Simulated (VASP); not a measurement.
**W: single point with PBEsol**

W:

```
CELL_PARAMETERS angstrom
-1.57720 1.57720 1.57720
1.57720 -1.57720 1.57720
1.57720 1.57720 -1.57720
ATOMIC_POSITIONS crystal
W 0.00000 0.00000 0.00000
```

* Program: VASP 6.6.1
* Task: single point
* Functional: PBEsol
* Potentials or basis: VASP PAW PBE potentials, release 64 (W_sv)
* Cutoff: 500 eV
* k mesh: 18 × 18 × 18
* Occupations: methfessel-paxton, width 0.005 eV
* Spin: no spin polarisation
* Dipole correction: no
* Further INCAR settings: ALGO = Normal; EDIFF = 1e-06; NBANDS = 13

| Property | Result |
| --- | --- |
| Pressure | 0.6 GPa |
| Band gap on the k mesh | zero (bands 7 and 8 overlap by 6.50 eV) |

Levels at points of the mesh, in eV from the Fermi level:
```csv
k point,band 3,band 4,band 5,band 6,band 7,band 8,band 9,band 10,band 11,band 12
"(0.00, 0.00, 0.00)",-37.66,-37.66,-9.69,-1.23,-1.23,-1.23,2.28,2.28,14.58,14.58
"(0.50, 0.00, 0.00)",-38.09,-37.67,-6.34,-3.61,0.75,2.18,3.17,6.28,11.25,11.54
"(0.50, 0.50, 0.50)",-38.59,-38.59,-5.92,-5.92,5.27,5.27,5.27,8.35,8.35,8.35
```

Wall time 21 s on 1 thread of Intel(R) Xeon(R) Processor (Emerald Rapids), with other jobs on the host, peak memory 0.15 GiB.

Caveat: the PAW data sets were made with another functional, which shifts forces and pressure a little; spin-orbit coupling is left out, which moves the levels of the heavy elements.
